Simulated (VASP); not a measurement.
# Cl (P6_3/mmc) in VASP: relaxation of cell and atoms with LDA

Aim: the relaxation of cell and atoms of Cl with LDA.

Program: VASP 6.6.1. These are calculated values, not measurements. Logs are shortened: lines on timing, memory, paths and dates and some standing lists are left out, and cuts for length are marked.

## 1. The cell of the first run

It takes space group P6_3/mmc (No. 194, hexagonal). Conventional cell: a = 3.014 Å, b = 3.014 Å, c = 3.873 Å, α = 90.00°, β = 90.00°, γ = 120.00°. Cl (site symmetry -6m2) has 12 Cl at 2.60 to 3.01 Å within 3.4 Å.

## 2. Relaxation of cell and atoms, LDA, target pressure 19 GPa, at which the enthalpy is minimised

INCAR

```
SYSTEM = Cl
  PREC = Accurate
  ENCUT = 500
  EDIFF = 1E-7
  ISMEAR = -1
  SIGMA = 0.1
  LREAL = .False.
  LASPH = .True.
  NELM = 120
  ALGO = Normal
  ISIF = 3
  LWAVE = .False.
  LCHARG = .False.
  IBRION = 2
  NSW = 32
  EDIFFG = -0.005
  PSTRESS = 190.0
  GGA_COMPAT = .False.
  NELMIN = 4
```

KPOINTS

```
Automatic mesh
0
Gamma
  15 15 8
  0 0 0
```

POSCAR

```
Cl
1.0
    3.0142910298      0.0000000000      0.0000000000
   -1.5071455149      2.6104526062      0.0000000000
    0.0000000000      0.0000000000      3.8728563249
Cl
2
Direct
    0.3333333333      0.6666666667      0.2500000000
    0.6666666667      0.3333333333      0.7500000000
```

Potentials or basis: VASP PAW LDA potentials, release 64 (Cl).

Command:

```sh
cat potpaw_LDA.64/Cl/POTCAR > POTCAR
mpirun -np 1 vasp_std > vasp.out
```

OUTCAR:

```text
SYSTEM = Cl
   PREC = Accurate
   ENCUT = 500
   EDIFF = 1E-7
   ISMEAR = -1
   LREAL = .False.
   LASPH = .True.
   NELM = 120
   ISIF = 3
   IBRION = 2
   NSW = 32
   EDIFFG = -0.005
   PSTRESS = 190.0
   NELMIN = 4

 ion  position               nearest neighbor table
   1  0.333  0.667  0.250-   2 2.60   2 2.60   2 2.60   2 2.60   2 2.60   2 2.60
   2  0.667  0.333  0.750-   1 2.60   1 2.60   1 2.60   1 2.60   1 2.60   1 2.60

  LATTYP: Found a hexagonal cell.
 ALAT       =     3.0142910298
 C/A-ratio  =     1.2848315861

  Lattice vectors:

 A1 = (   3.0142910298,   0.0000000000,   0.0000000000)
 A2 = (  -1.5071455149,   2.6104526062,   0.0000000000)
 A3 = (   0.0000000000,   0.0000000000,   3.8728563249)

Analysis of symmetry for initial positions (statically):
=====================================================================
 Subroutine PRICEL returns:
 Original cell was already a primitive cell.

 Routine SETGRP: Setting up the symmetry group for a
 hexagonal supercell.

 Subroutine GETGRP returns: Found 24 space group operations
 (whereof 12 operations were pure point group operations)
 out of a pool of 24 trial point group operations.

The static configuration has the point symmetry D_3d.
 The point group associated with its full space group is D_6h.

Analysis of symmetry for dynamics (positions and initial velocities):
=====================================================================
 Subroutine PRICEL returns:
 Original cell was already a primitive cell.

 Routine SETGRP: Setting up the symmetry group for a
 hexagonal supercell.

 Subroutine GETGRP returns: Found 24 space group operations
 (whereof 12 operations were pure point group operations)
 out of a pool of 24 trial point group operations.

The dynamic configuration has the point symmetry D_3d.
 The point group associated with its full space group is D_6h.

 Subroutine INISYM returns: Found 24 space group operations
 (whereof 12 operations are pure point group operations),
 and found     1 'primitive' translations

----------------------------------------------------------------------------------------

                                     Primitive cell

  volume of cell :      30.4742

  direct lattice vectors                    reciprocal lattice vectors
     3.014291030  0.000000000  0.000000000     0.331752969  0.191537666  0.000000000
    -1.507145515  2.610452606  0.000000000     0.000000000  0.383075332  0.000000000
     0.000000000  0.000000000  3.872856325     0.000000000  0.000000000  0.258207358

  length of vectors
     3.014291030  3.014291030  3.872856325     0.383075332  0.383075332  0.258207358

  position of ions in fractional coordinates (direct lattice)
     0.333333333  0.666666667  0.250000000
     0.666666667  0.333333333  0.750000000

  ion indices of the primitive-cell ions
   primitive index   ion index
                 1           1
                 2           2

----------------------------------------------------------------------------------------

 KPOINTS: Automatic mesh

Automatic generation of k-mesh.
 Grid dimensions read from file:
 generate k-points for:   15   15    8

 Generating k-lattice:

  Cartesian coordinates                     Fractional coordinates (reciprocal lattice)
     0.022116865  0.012769178  0.000000000     0.066666667  0.000000000  0.000000000
     0.000000000  0.025538355  0.000000000     0.000000000  0.066666667  0.000000000
     0.000000000  0.000000000  0.032275920     0.000000000  0.000000000  0.125000000

  Length of vectors
     0.025538355  0.025538355  0.032275920

  Shift w.r.t. Gamma in fractional coordinates (k-lattice)
     0.000000000  0.000000000  0.000000000

 Subroutine IBZKPT returns following result:
 ===========================================

 Found    135 irreducible k-points:

 Following reciprocal coordinates:
            Coordinates               Weight
  0.000000  0.000000  0.000000      1.000000
  0.066667  0.000000  0.000000      6.000000
  0.133333 -0.000000  0.000000      6.000000
  0.200000 -0.000000  0.000000      6.000000
  0.266667 -0.000000  0.000000      6.000000
  0.333333 -0.000000  0.000000      6.000000
[... 16 lines left out ...]
  0.333333  0.200000  0.000000     12.000000
  0.400000  0.200000  0.000000      6.000000
 [... further k-points ...]
   k-points           NKPTS =    135   k-points in BZ     NKDIM =    135   number of bands    NBANDS=     11
   number of dos      NEDOS =    301   number of ions     NIONS =      2
   total plane-waves  NPLWV =  16128
   dimension x,y,z NGX =    24 NGY =   24 NGZ =   28
   dimension x,y,z NGXF=    48 NGYF=   48 NGZF=   56
   ions per type =               2
   NGX,Y,Z   is equivalent  to a cutoff of  13.24, 13.24, 12.02 a.u.
   NGXF,Y,Z  is equivalent  to a cutoff of  26.47, 26.47, 24.04 a.u.
 SYSTEM =  Cl
   PREC   = accura    normal or accurate (medium, high low for compatibility)
   ISTART =      0    job   : 0-new  1-cont  2-samecut
   ICHARG =      2    charge: 1-file 2-atom 10-const
   ISPIN  =      1    spin polarized calculation?
   LNONCOLLINEAR =      F non collinear calculations
   LSORBIT =      F    spin-orbit coupling
   LASPH  =      T    aspherical Exc in radial PAW
   ENCUT  =  500.0 eV  36.75 Ry    6.06 a.u.   5.50  5.50  7.06*2*pi/ulx,y,z
   NELM   =    120;   NELMIN=  4; NELMDL= -5     # of ELM steps
   EDIFF  = 0.1E-06   stopping-criterion for ELM
   LREAL  =      F    real-space projection
   EDIFFG = -.5E-02   stopping-criterion for IOM
   NSW    =     32    number of steps for IOM
   IBRION =      2    ionic relax: 0-MD 1-quasi-New 2-CG
   NFREE  =      1    steps in history (QN), initial steepest desc. (CG)
   ISIF   =      3    stress and relaxation
   ISYM   =      2    0-nonsym 1-usesym 2-fastsym
   POTIM  = 0.5000    time-step for ionic-motion
   TEBEG  =    0.0;   TEEND  =   0.0 temperature during run
   PSTRESS=  190.0 pullay stress
   NELECT =      14.0000    total number of electrons
   NUPDOWN=      -1.0000    fix difference up-down
   EMIN   =  10.00;   EMAX   =-10.00  energy-range for DOS
   EFERMI =   0.00;   METHOD = LEGACY
   ISMEAR =    -1;   SIGMA  =   0.10  broadening in eV -4-tet -1-fermi 0-gaus
   EFERMI_NEDOS =   21; number of points for ismear=-14 and -15
   IALGO  =     38    algorithm
   IMIX   =      4    mixing-type and parameters
     AMIX     =   0.40;   BMIX     =  1.00
     AMIX_MAG =   1.60;   BMIX_MAG =  1.00
  volume/ion in A,a.u.               =      15.24       102.83
  Fermi-wavevector in a.u.,A,eV,Ry     =   1.263204  2.387109 21.710593  1.595684
  Thomas-Fermi vector in A             =   2.396573
   LORBIT       =      0    0 simple, 1 ext, 2 COOP (PROOUT), +10 PAW based schemes
   GGA     = CA    functional components
   LHFCALC =     F    Hartree Fock is set to
   AEXX    =    0.0000 exact exchange contribution
   IVDW    =     0    specifies the selected vdW correction
   LEPSILON=     F    determine dielectric tensor
   LRPA    =     F    only Hartree local field effects (RPA)
 conjugate gradient relaxation of ions
 non-spin polarized calculation
  energy-cutoff  :      500.00
  volume of cell :       30.47
 maximum number of plane-waves:       808
 NGX is ok and might be reduce to    24

--------------------------------------- Ionic step        1  -------------------------------------------

 number of electron      14.0000002 magnetization

 Free energy of the ion-electron system (eV)
  ---------------------------------------------------
  ext. energy  EPLUGINS =         0.00000000
  ---------------------------------------------------
  free energy    TOTEN  =        -3.03934067 eV

  energy without entropy =       -2.98017232  energy(sigma->0) =       -3.00975649

------------------------ aborting loop because EDIFF is reached ----------------------------------------

  FORCE on cell =-STRESS in cart. coord.  units (eV):
  Direction    XX          YY          ZZ          XY          YZ          ZX
  --------------------------------------------------------------------------------------
  -------------------------------------------------------------------------------------
  Total        3.5921463      3.5921463      3.6037682      0.0000000      0.0000000     -0.0000000
  in kB      188.8566213    188.8566213    189.4676419      0.0000000      0.0000000     -0.0000000
  external PRESSURE =      -0.9397051 kB  Pullay stress =     190.0000000 kB
[... 137 lines left out ...]
  enthalpy is  TOTEN    =         0.5745452540 eV   P V=        3.6108508059

--------------------------------------- Ionic step        5  -------------------------------------------

 number of electron      14.0000002 magnetization

 Free energy of the ion-electron system (eV)
  ---------------------------------------------------
  ext. energy  EPLUGINS =         0.00000000
  ---------------------------------------------------
  free energy    TOTEN  =        -3.03609484 eV

  energy without entropy =       -2.97696040  energy(sigma->0) =       -3.00652762

 E-fermi :   6.5479     XC(G=0): -11.5325

 val. band max:        6.5430044053   @ k =   0.2000   0.2000   0.1250
 cond. band min:       6.5628803730   @ k =   0.2667   0.0667   0.1250
 fundamental gap:      0.0198759677
 Fermi energy:         6.5478644314

 k-point     1 :       0.0000    0.0000    0.0000
  band No.  band energies     occupation
      1     -12.1367      2.00000
      2      -6.7352      2.00000
      3      -0.8789      2.00000
      4       4.6168      2.00000
      5       4.6168      2.00000
      6       6.8127      0.13223
      7       6.8127      0.13223
      8       8.6227      0.00000
      9      13.1273      0.00000
     10      17.1749      0.00000
     11      18.6023      0.00000
[... 309 lines left out ...]
 k-point    24 :       0.4000    0.2000    0.0000
  band No.  band energies     occupation
      1      -9.1088      2.00000
      2      -7.9624      2.00000
      3       0.0651      2.00000
      4       2.3840      2.00000
      5       2.4873      2.00000
      6       3.2182      2.00000
      7       3.9982      2.00000
      8       5.8227      1.99858
      9      14.1389      0.00000
     10      14.7892      0.00000
     11      19.3261      0.00000

 [... further k-points ...]
[... 5 lines left out ...]
  --------------------------------------------------------------------------------------
  -------------------------------------------------------------------------------------
  Total        3.6096499      3.6096499      3.6179062      0.0000000      0.0000000      0.0000000
  in kB      189.9480563    189.9480563    190.3825234      0.0000000      0.0000000      0.0000000
  external PRESSURE =       0.0928787 kB  Pullay stress =     190.0000000 kB
[... 17 lines left out ...]
  FREE ENERGIE OF THE ION-ELECTRON SYSTEM (eV)
  ---------------------------------------------------
  free  energy   TOTEN  =        -3.0360948409 eV

  energy  without entropy=       -2.9769604039  energy(sigma->0) =       -3.00652762

  enthalpy is  TOTEN    =         0.5745421534 eV   P V=        3.6106369942

 reached required accuracy - stopping structural energy minimisation
```

It took 52 s on 1 thread of Intel Xeon 8481C, shared host; peak memory 0.15 GiB.

Results:

```
Free energy                                                : -3.0361 eV
Relaxed volume                                             : 15.22 Å³/atom
Relaxed cell                                               : a = 3.013 Å, b = 3.013 Å, c = 3.873 Å, α = 90.00°, β = 90.00°, γ = 120.00°
Space group after relaxing (to 0.1 Å)                      : P6_3/mmc (No. 194)
Energy change on relaxing (the run minimises the enthalpy) : +1.6 meV/atom
Ionic steps                                                : 5
Pressure after relaxing                                    : 19.0 GPa
Band gap on the k mesh                                     : zero (bands 7 and 8 overlap by 2.97 eV)
```

Step by step:
| step | energy change (eV) | largest force (eV/Å) | pressure (GPa) | volume (Å³) |
| --- | --- | --- | --- | --- |
| 1 | 0.0000 | 0.0000 | 18.91 | 30.47 |
| 2 | 0.0047 | 0.0000 | 19.07 | 30.43 |
| 3 | 0.0029 | 0.0000 | 19.01 | 30.45 |
| 4 | 0.0030 | 0.0000 | 19.01 | 30.45 |
| 5 | 0.0032 | 0.0000 | 19.01 | 30.45 |

Final structure:
```
Cl
1.0
     3.01279    0.00000    0.00000
    -1.50640    2.60916    0.00000
     0.00000    0.00000    3.87321
Cl
2
Direct
  0.33333 0.66667 0.25000
  0.66667 0.33333 0.75000
```

Levels at points of the mesh, in eV from the Fermi level:
```
           k point  band 4  band 5  band 6  band 7  band 8  band 9  band 10  band 11
(0.00, 0.00, 0.00)   -1.93   -1.93    0.26    0.26    2.07    6.58    10.63    12.05
(0.00, 0.00, 0.50)   -2.25   -0.85   -0.85   -0.85   -0.85    9.92     9.92    11.08
```

Caveat: the cell is relaxed towards a set pressure, so the run minimises the enthalpy, not the energy.
